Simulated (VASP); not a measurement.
Wanted: the native input for a VASP 6.6.1 run.

```yaml
Task: single point
Functional: PBEsol
Potentials_or_basis: VASP PAW PBE potentials, release 64 (Cu)
Cutoff: 520 eV
k_mesh: 28 × 28 × 26
Occupations: gaussian, width 0.15 eV
Spin: no spin polarisation
Dipole_correction: no
Further_INCAR_settings: ALGO = Fast; EDIFF = 1e-06; NBANDS = 18
```

The structure of Cu lies in POSCAR:

```
Cu
1.0
    1.1952006100     -3.8959660989      0.0000000000
    1.1952006100      3.8959660989      0.0000000000
    0.0000000000      0.0000000000      2.5492912213
Cu
2
Direct
    0.1338530444      0.8661469556      0.2500000000
    0.8661469556      0.1338530444      0.7500000000
```

This cell differs from its parent crystal: ratio of the length along z to the lengths across it x 1.05, volume and fractional coordinates fixed.

One way to write it, as run:

INCAR

```
SYSTEM = Cu
  ALGO = Fast
  EDIFF = 1E-6
  ENCUT = 520
  GGA = PS
  ISIF = 2
  ISMEAR = 0
  LASPH = .True.
  LCHARG = .False.
  LREAL = .False.
  LWAVE = .False.
  NBANDS = 18
  NELM = 100
  PREC = Accurate
  SIGMA = 0.15
```

KPOINTS

```
k-points
0
Gamma
  28 28 26
  0 0 0
```

Potentials or basis: VASP PAW PBE potentials, release 64 (Cu).

Command:

```console
$ cat potpaw_PBE.64/Cu/POTCAR > POTCAR
$ mpirun -np 1 vasp_std > vasp.out
```

Results of the run:

```
Pressure               : 1.3 GPa
Largest force          : 0.021 eV/Å
Band gap on the k mesh : zero (bands 11 and 12 overlap by 5.58 eV)
```

Caveat: the stress differs along the axes, from -4 to 6 GPa; the PAW data sets were made with another functional, which shifts forces and pressure a little.

It took 16 min on 1 thread of AMD EPYC 9R45 (Zen 5), on a shared host, peak memory 1 GiB.
